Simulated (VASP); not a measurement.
# Ge14H13 in VASP: single point with PBEsol

Aim: the single point of Ge14H13 with PBEsol.

Everything below comes from runs of VASP 6.6.1. Logs are shortened: lines on timing, memory, paths and dates and some standing lists are left out, and cuts for length are marked.

## 1. The cell of the first run

The cell holds a wire or tube with vacuum around it, 54 atoms: a = 19.400 Å, b = 19.400 Å, c = 9.830 Å, α = 90.00°, β = 90.00°, γ = 90.00°.

## 2. Single point, PBEsol

The input, INCAR:

```
SYSTEM = Ge14H13
  PREC = Accurate
  ENCUT = 520
  EDIFF = 1E-7
  ISMEAR = -1
  SIGMA = 0.05
  LREAL = Auto
  LASPH = .TRUE.
  NELM = 60
  ALGO = Normal
  ISIF = 2
  LWAVE = .FALSE.
  LCHARG = .FALSE.
  GGA = PS
  NBANDS = 242
  NCORE = 2
```

The input, KPOINTS:

```
Automatic mesh
0
G
  1 1 3
  0 0 0
```

The input, POSCAR:

```
Ge14H13
1.0
   13.7178720000    -13.7178720000      0.0000000000
    7.9200170000      7.9200170000    -15.8400340000
    5.6755920000      5.6755920000      5.6755920000
Ge H
28 26
Direct
    0.4996300000      0.6766770000      0.0436450000
    0.5001450000      0.4410090000      0.3755090000
    0.2952530000      0.5582120000      0.7088910000
    0.7041150000      0.5591420000      0.7092260000
    0.4998160000      0.6769100000      0.2904950000
    0.5000040000      0.4410950000      0.6250140000
    0.2956610000      0.5588080000      0.9556360000
    0.7038800000      0.5587330000      0.9559520000
    0.5001070000      0.3233170000      0.0431290000
    0.2958960000      0.4409840000      0.3770580000
    0.7040870000      0.4415940000      0.3768660000
    0.4997100000      0.5596030000      0.7080920000
    0.5000350000      0.3235230000      0.2899600000
    0.2957840000      0.4410870000      0.6237650000
    0.7042600000      0.4420610000      0.6236150000
    0.4997810000      0.5592380000      0.9577090000
    0.3972590000      0.5000090000      0.0418630000
    0.6012940000      0.6181500000      0.3759760000
    0.6027980000      0.3833620000      0.7096860000
    0.3974980000      0.4998480000      0.2912150000
    0.6024240000      0.6175400000      0.6236170000
    0.6014590000      0.3820950000      0.9572480000
    0.6022730000      0.4999380000      0.0418310000
    0.3985240000      0.6176650000      0.3757740000
    0.3975510000      0.3828880000      0.7096970000
    0.6024550000      0.5003680000      0.2910720000
    0.3967360000      0.6170350000      0.6233930000
    0.3987180000      0.3821710000      0.9573070000
    0.4353000000      0.7150010000      0.9903870000
    0.5636480000      0.7154620000      0.9902310000
    0.2300300000      0.5959070000      0.6562700000
    0.7692870000      0.5970640000      0.6570500000
    0.4994120000      0.7522670000      0.3430620000
    0.2300970000      0.5230860000      0.0100460000
    0.2949560000      0.6338800000      0.0076670000
    0.7692860000      0.5221970000      0.0090080000
    0.7050870000      0.6334460000      0.0100290000
    0.4995110000      0.2480420000      0.9902170000
    0.2946970000      0.3660800000      0.3241490000
    0.2304180000      0.4772270000      0.3236400000
    0.7051900000      0.3666310000      0.3241470000
    0.7697340000      0.4775800000      0.3235310000
    0.4355810000      0.2853120000      0.3429640000
    0.5639690000      0.2845590000      0.3432260000
    0.2307900000      0.4030900000      0.6765640000
    0.7694380000      0.4042790000      0.6761680000
    0.6669120000      0.6555110000      0.3240940000
    0.6025090000      0.3081240000      0.6563290000
    0.6021080000      0.6929310000      0.6761270000
    0.6672240000      0.3449840000      0.0090850000
    0.3330960000      0.6549060000      0.3225690000
    0.3980280000      0.3074830000      0.6573170000
    0.3964280000      0.6923740000      0.6761010000
    0.3330950000      0.3447700000      0.0091750000
```

Potentials or basis: VASP PAW PBE potentials, release 64 (Ge_d, H).

On the command line:

```bash
cat potpaw_PBE.64/Ge_d/POTCAR potpaw_PBE.64/H/POTCAR > POTCAR
mpirun -np 4 vasp_std > vasp.out
```

OUTCAR:

```text
SYSTEM = Ge14H13
   PREC = Accurate
   ENCUT = 520
   EDIFF = 1E-7
   ISMEAR = -1
   LREAL = Auto
   LASPH = .TRUE.
   NELM = 60
   ISIF = 2
   GGA = PS

 ion  position               nearest neighbor table
   1  0.500  0.677  0.044-  30 1.54  29 1.54   5 2.43  16 2.43
   2  0.500  0.441  0.376-  13 2.43  26 2.44  20 2.44   6 2.45
   3  0.295  0.558  0.709-  31 1.55  14 2.42   7 2.43  27 2.43
   4  0.704  0.559  0.709-  32 1.55  15 2.42   8 2.43  21 2.43
   5  0.500  0.677  0.290-  33 1.55  18 2.43  24 2.43   1 2.43
   6  0.500  0.441  0.625-  25 2.43  19 2.43  12 2.44   2 2.45
[... 20 lines left out ...]
  27  0.397  0.617  0.623-  53 1.55   3 2.43  12 2.43  24 2.43
  28  0.399  0.382  0.957-  54 1.55   9 2.43  17 2.43  25 2.43
  29  0.435  0.715  0.990-   1 1.54
  30  0.564  0.715  0.990-   1 1.54
  31  0.230  0.596  0.656-   3 1.55
  32  0.769  0.597  0.657-   4 1.55
  33  0.499  0.752  0.343-   5 1.55
  34  0.230  0.523  0.010-   7 1.54
[... 18 lines left out ...]
  53  0.396  0.692  0.676-  27 1.55
  54  0.333  0.345  0.009-  28 1.55

  LATTYP: Found a simple tetragonal cell.
 ALAT       =    19.4000006293
 C/A-ratio  =     0.5067223396

  Lattice vectors:

 A1 = (  13.7178720000, -13.7178720000,   0.0000000000)
 A2 = (   7.9200170000,   7.9200170000, -15.8400340000)
 A3 = (   5.6755920000,   5.6755920000,   5.6755920000)

Analysis of symmetry for initial positions (statically):
=====================================================================
 Subroutine PRICEL returns:
 Original cell was already a primitive cell.

 Routine SETGRP: Setting up the symmetry group for a
 simple tetragonal supercell.

 Subroutine GETGRP returns: Found  1 space group operations
 (whereof  1 operations were pure point group operations)
 out of a pool of 16 trial point group operations.

The static configuration has the point symmetry C_1 .

Analysis of symmetry for dynamics (positions and initial velocities):
=====================================================================
 Subroutine PRICEL returns:
 Original cell was already a primitive cell.

 Routine SETGRP: Setting up the symmetry group for a
 simple tetragonal supercell.

 Subroutine GETGRP returns: Found  1 space group operations
 (whereof  1 operations were pure point group operations)
 out of a pool of 16 trial point group operations.

The dynamic configuration has the point symmetry C_1 .

 Subroutine INISYM returns: Found  1 space group operations
 (whereof  1 operations are pure point group operations),
 and found     1 'primitive' translations

----------------------------------------------------------------------------------------

                                     Primitive cell

  volume of cell :    3699.7747

  direct lattice vectors                    reciprocal lattice vectors
    13.717872000-13.717872000  0.000000000     0.036448802 -0.036448802  0.000000000
     7.920017000  7.920017000-15.840034000     0.021043726  0.021043726 -0.042087452
     5.675592000  5.675592000  5.675592000     0.058731025  0.058731025  0.058731025

  length of vectors
    19.400000629 19.400000404  9.830413707     0.051546390  0.051546391  0.101725119

  position of ions in fractional coordinates (direct lattice)
     0.499630000  0.676677000  0.043645000
     0.500145000  0.441009000  0.375509000
     0.295253000  0.558212000  0.708891000
     0.704115000  0.559142000  0.709226000
     0.499816000  0.676910000  0.290495000
     0.500004000  0.441095000  0.625014000
[... 46 lines left out ...]
     0.396428000  0.692374000  0.676101000
     0.333095000  0.344770000  0.009175000

  ion indices of the primitive-cell ions
   primitive index   ion index
                 1           1
                 2           2
                 3           3
                 4           4
                 5           5
                 6           6
[... 46 lines left out ...]
                53          53
                54          54

----------------------------------------------------------------------------------------

 KPOINTS: Automatic mesh

Automatic generation of k-mesh.
 Grid dimensions read from file:
 generate k-points for:    1    1    3

 Generating k-lattice:

  Cartesian coordinates                     Fractional coordinates (reciprocal lattice)
     0.036448802 -0.036448802  0.000000000     1.000000000  0.000000000  0.000000000
     0.021043726  0.021043726 -0.042087452     0.000000000  1.000000000  0.000000000
     0.019577008  0.019577008  0.019577008     0.000000000  0.000000000  0.333333333

  Length of vectors
     0.051546390  0.051546391  0.033908373

  Shift w.r.t. Gamma in fractional coordinates (k-lattice)
     0.000000000  0.000000000  0.000000000

 Subroutine IBZKPT returns following result:
 ===========================================

 Found      2 irreducible k-points:

 Following reciprocal coordinates:
            Coordinates               Weight
  0.000000  0.000000  0.000000      1.000000
  0.000000  0.000000  0.333333      2.000000
   k-points           NKPTS =      2   k-points in BZ     NKDIM =      2   number of bands    NBANDS=    242
   number of dos      NEDOS =    301   number of ions     NIONS =     54
   total plane-waves  NPLWV = ******
   dimension x,y,z NGX =   144 NGY =  144 NGZ =   80
   dimension x,y,z NGXF=   288 NGYF=  288 NGZF=  160
   ions per type =              28  26
   NGX,Y,Z   is equivalent  to a cutoff of  12.34, 12.34, 13.53 a.u.
   NGXF,Y,Z  is equivalent  to a cutoff of  24.68, 24.68, 27.06 a.u.
 SYSTEM =  Ge14H13
   PREC   = accura    normal or accurate (medium, high low for compatibility)
   ISTART =      0    job   : 0-new  1-cont  2-samecut
   ICHARG =      2    charge: 1-file 2-atom 10-const
   ISPIN  =      1    spin polarized calculation?
   LNONCOLLINEAR =      F non collinear calculations
   LSORBIT =      F    spin-orbit coupling
   LASPH  =      T    aspherical Exc in radial PAW
   ENCUT  =  520.0 eV  38.22 Ry    6.18 a.u.  36.07 36.07 18.28*2*pi/ulx,y,z
   NELM   =     60;   NELMIN=  2; NELMDL= -5     # of ELM steps
   EDIFF  = 0.1E-06   stopping-criterion for ELM
   LREAL  =      T    real-space projection
   EDIFFG = 0.1E-05   stopping-criterion for IOM
   NSW    =      0    number of steps for IOM
   IBRION =     -1    ionic relax: 0-MD 1-quasi-New 2-CG
   NFREE  =      0    steps in history (QN), initial steepest desc. (CG)
   ISIF   =      2    stress and relaxation
   ISYM   =      2    0-nonsym 1-usesym 2-fastsym
   POTIM  = 0.5000    time-step for ionic-motion
   TEBEG  =    0.0;   TEEND  =   0.0 temperature during run
   PSTRESS=    0.0 pullay stress
   NELECT =     418.0000    total number of electrons
   NUPDOWN=      -1.0000    fix difference up-down
   EMIN   =  10.00;   EMAX   =-10.00  energy-range for DOS
   EFERMI =   0.00;   METHOD = LEGACY
   ISMEAR =    -1;   SIGMA  =   0.05  broadening in eV -4-tet -1-fermi 0-gaus
   EFERMI_NEDOS =   21; number of points for ismear=-14 and -15
   IALGO  =     38    algorithm
   IMIX   =      4    mixing-type and parameters
     AMIX     =   0.40;   BMIX     =  1.00
     AMIX_MAG =   1.60;   BMIX_MAG =  1.00
  volume/ion in A,a.u.               =      68.51       462.36
  Fermi-wavevector in a.u.,A,eV,Ry     =   0.791423  1.495572  8.522007  0.626350
  Thomas-Fermi vector in A             =   1.896960
   LORBIT       =      0    0 simple, 1 ext, 2 COOP (PROOUT), +10 PAW based schemes
   GGA     = PS    functional components
   LHFCALC =     F    Hartree Fock is set to
   AEXX    =    0.0000 exact exchange contribution
   IVDW    =     0    specifies the selected vdW correction
   LEPSILON=     F    determine dielectric tensor
   LRPA    =     F    only Hartree local field effects (RPA)
 non-spin polarized calculation
  energy-cutoff  :      520.00
  volume of cell :     3699.77
 maximum number of plane-waves:     99697
   NGX = 73   NGY = 73   NGZ = 37

 number of electron     417.9999771 magnetization

 Free energy of the ion-electron system (eV)
  ---------------------------------------------------
  ext. energy  EPLUGINS =         0.00000000
  ---------------------------------------------------
  free energy    TOTEN  =      -217.20835516 eV

  energy without entropy =     -217.20835516  energy(sigma->0) =     -217.20835516

 E-fermi :  -2.2668     XC(G=0):  -2.6470

 val. band max:       -3.4187956036   @ k =   0.0000   0.0000   0.0000
 cond. band min:      -0.9409816191   @ k =   0.0000   0.0000   0.3333
 fundamental gap:      2.4778139845
 Fermi energy:        -2.2668272982

 k-point     1 :       0.0000    0.0000    0.0000
  band No.  band energies     occupation
      1     -27.2369      2.00000
      2     -27.2354      2.00000
      3     -27.2339      2.00000
      4     -27.2321      2.00000
      5     -27.2314      2.00000
      6     -27.2291      2.00000
[... 213 lines left out ...]
    220      -0.2554      0.00000
    221      -0.1056      0.00000

 k-point     2 :       0.0000    0.0000    0.3333
  band No.  band energies     occupation
      1     -27.2395      2.00000
      2     -27.2377      2.00000
      3     -27.2359      2.00000
      4     -27.2319      2.00000
      5     -27.2304      2.00000
      6     -27.2296      2.00000
[... 213 lines left out ...]
    220      -0.0697      0.00000
    221      -0.0503      0.00000
 [bands above 221 left out]

------------------------ aborting loop because EDIFF is reached ----------------------------------------

  FORCE on cell =-STRESS in cart. coord.  units (eV):
  Direction    XX          YY          ZZ          XY          YZ          ZX
  --------------------------------------------------------------------------------------
  -------------------------------------------------------------------------------------
  Total       -1.4508137     -1.4786133     -1.4474040     -0.5963277     -0.4203184     -0.4682046
  in kB       -0.6282709     -0.6403094     -0.6267944     -0.2582381     -0.1820177     -0.2027547
  external PRESSURE =      -0.6317916 kB  Pullay stress =       0.0000000 kB

 VOLUME and BASIS-vectors are now :
 -----------------------------------------------------------------------------
  energy-cutoff  :      520.00
  volume of cell :     3699.77
      direct lattice vectors                 reciprocal lattice vectors
    13.717872000-13.717872000  0.000000000     0.036448802 -0.036448802  0.000000000
     7.920017000  7.920017000-15.840034000     0.021043726  0.021043726 -0.042087452
     5.675592000  5.675592000  5.675592000     0.058731025  0.058731025  0.058731025

 POSITION                                       TOTAL-FORCE (eV/Angst)
 -----------------------------------------------------------------------------------
     12.46086     -1.24686    -10.47088         0.002354     -0.000315     -0.023144
     12.48496     -1.23689     -4.85436        -0.007278     -0.006609      0.001100
     12.49467      4.39418     -4.81872        -0.004421      0.008429     -0.004770
     18.11265     -1.20527     -4.83155         0.011872     -0.008621     -0.004918
     13.86628      0.15346     -9.07355        -0.003375      0.007585     -0.018294
     13.89980      0.18181     -3.43964         0.008023     -0.003264      0.002322
[... 46 lines left out ...]
     14.75904      3.88274     -7.12995        -0.008307     -0.021188      0.006210
      7.35201     -1.78670     -5.40909         0.018570     -0.020368     -0.012687
 -----------------------------------------------------------------------------------
    total drift:                                0.004717      0.002588     -0.001590

  FREE ENERGIE OF THE ION-ELECTRON SYSTEM (eV)
  ---------------------------------------------------
  free  energy   TOTEN  =      -217.2083551608 eV

  energy  without entropy=     -217.2083551607  energy(sigma->0) =     -217.20835516
```

It took 29 min on 4 MPI ranks of Intel Xeon Platinum 8559C (Emerald Rapids), shared host; peak memory 1.1 GiB.

Results:

* Free energy: -217.2084 eV
* Largest force: 0.031 eV/Å
* Band gap on the k mesh: 2.48 eV (least direct gap 2.58 eV)

Forces on the atoms (eV/Å):
```
Ge   0.002  0.000 -0.023
Ge  -0.007 -0.007  0.001
Ge  -0.004  0.008 -0.005
Ge   0.012 -0.009 -0.005
Ge  -0.003  0.008 -0.018
Ge   0.008 -0.003  0.002
Ge   0.000  0.024  0.003
Ge   0.029 -0.001  0.001
Ge  -0.023 -0.001  0.019
Ge  -0.020  0.005  0.004
Ge   0.010 -0.025  0.005
Ge   0.002  0.007  0.008
Ge  -0.004 -0.003  0.025
Ge  -0.014  0.014  0.018
Ge   0.013 -0.011  0.020
Ge   0.001  0.005  0.004
Ge  -0.001 -0.003 -0.008
Ge   0.017 -0.004 -0.011
Ge  -0.016 -0.020  0.000
Ge  -0.008  0.002 -0.002
Ge   0.012  0.003 -0.009
Ge   0.012 -0.011 -0.003
Ge   0.004 -0.003 -0.018
Ge  -0.010  0.019 -0.015
Ge  -0.018  0.004  0.006
Ge   0.004 -0.007  0.009
Ge   0.005  0.013 -0.009
Ge  -0.012  0.015 -0.002
H    0.011 -0.011  0.015
H   -0.013  0.007  0.014
H    0.012 -0.019  0.021
H   -0.018  0.013  0.017
H   -0.013 -0.018  0.021
H    0.010 -0.015 -0.011
H   -0.009 -0.012  0.010
H   -0.011  0.012 -0.013
H   -0.016 -0.017  0.008
H    0.021  0.007 -0.011
H    0.014  0.007 -0.011
H    0.012 -0.011  0.009
H    0.012  0.020 -0.010
H   -0.014  0.015  0.006
H    0.012 -0.012 -0.014
H   -0.007  0.014 -0.015
H    0.011 -0.011 -0.018
H   -0.008  0.016 -0.019
H   -0.017  0.015  0.011
H    0.016  0.017 -0.008
H   -0.020 -0.016  0.010
H   -0.016  0.018 -0.010
H    0.018 -0.009  0.017
H    0.015  0.012 -0.013
H   -0.008 -0.021  0.006
H    0.019 -0.020 -0.013
```

Caveat: the PAW data sets were made with another functional, which shifts forces and pressure a little.
